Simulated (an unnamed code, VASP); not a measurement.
# Ti3Br in VASP and in the unnamed code

```
Ti Br
1.0
     4.36309    0.00000    0.00000
     0.00000    4.36309    0.00000
     0.00000    0.00000    4.36309
Ti Br
3 1
Cartesian
  0.0000 2.1815 2.1815
  2.1815 0.0000 2.1815
  2.1815 2.1815 0.0000
  0.0000 0.0000 0.0000
```

Change from the starting cell: species swapped into the MnNi3 type (Pm-3m, No. 221).

Alike in both runs: task relaxation of cell and atoms; functional PBE; k mesh 4 × 4 × 4; occupations gaussian, width 0.1 eV; collinear spin.

|  | VASP | unnamed code |
| --- | --- | --- |
| version | VASP 6.6.1 | unnamed code |
| potentials or method | VASP PAW PBE potentials, release 64 (Ti_sv, Br), cutoff 600 eV | scalar-relativistic, plane waves, PAW |
| valence electrons in the cell | 43 | 43 |

The unnamed code gave:

| Quantity | Value |
| --- | --- |
| gap on the k mesh at the Fermi level, each at its own relaxed structure (eV) | none |
| net moment per atom (μB) | 0.00 |
| relaxed volume (Å³/atom) | 17.03 |
| relaxed length of the cell vector where the two differ most in proportion (Å) | 4.084 |

Problem. Estimate VASP's values.

Solution. gap on the k mesh at the Fermi level, each at its own relaxed structure (eV): none; net moment per atom (μB): 0.00; relaxed volume (Å³/atom): 17.05; relaxed length of the cell vector where the two differ most in proportion (Å): 4.085.

A gap of «none» marks a metal or a gap that the smearing closes. The unnamed code's warnings: seeded moment not kept.

The k mesh is coarse, so the values compare programs but aren't converged. Noted on VASP's run: the volume moved by over 15 %.

Cost of the runs:

|  | VASP | unnamed code |
| --- | --- | --- |
| wall time | not given | 5.6 s |
| run on | 1 core | 1 thread |
| processor | Intel Xeon Platinum 8259CL (Skylake/Cascade Lake) | AMD EPYC 9R45 (Zen 5) |
| launch command | `mpirun -np 1 vasp_std > vasp.out` | `dft run input.yaml --threads 1 --pin off --max-ram 2560MiB --backend cpu --events-out ev --progress --plain --runs-dir out` |

Each time is that of a single run on a host shared with other jobs, which can slow it. The unnamed code's time covers its whole relaxation, of 5 steps. The unnamed code was a development build.
